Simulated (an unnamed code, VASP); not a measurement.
## One calculation of Al3SbP2, two programs

```
CELL_PARAMETERS angstrom
-2.01761 2.01761 8.55637
2.01761 -2.01761 8.55637
2.01761 2.01761 -8.55637
ATOMIC_POSITIONS crystal
P 0.17333 0.17333 0.00000
P 0.82667 0.82667 0.00000
Al 0.75000 0.25000 0.50000
Al 0.40375 0.90375 0.50000
Al 0.09625 0.59625 0.50000
Sb 0.50000 0.50000 0.00000
```

Alike in both runs: task single point; functional PBE; k mesh 10 × 10 × 10; no spin polarisation.

```csv
,VASP,unnamed code
version,VASP 6.6.1,unnamed code
potentials or method,"VASP PAW PBE potentials, release 64 (P, Al, Sb)","plane waves, PAW"
plane-wave cutoff (eV),520,420
occupations,"gaussian, width 0.01 eV",fixed
valence electrons in the cell,24,34
```

VASP gave:

```
gap on the k mesh at the Fermi level (eV) : 1.04
pressure (GPa)                            : 1.4
rms of the force components (eV/Å)        : 0.035
```

Estimate the unnamed code's values.

gap on the k mesh at the Fermi level (eV): 1.05; pressure (GPa): 1.3; rms of the force components (eV/Å): 0.021.

VASP's potentials hold 24 valence electrons a cell and the unnamed code's 34, so a difference there can come from the potentials and not from the codes.

Neither program's run includes spin-orbit coupling.

How long it took:

- unnamed code: 29 s of wall time on 2 threads of an Intel Xeon Platinum 8259CL (Skylake/Cascade Lake), started by `dft run input.yaml --threads 2 --pin off --max-ram 3686MiB --backend cpu --events-out ev --progress --plain --runs-dir out`.

Each time is that of a single run on a shared host, so it is rough. A run may also have computed things that aren't shown. The unnamed code was a development build.
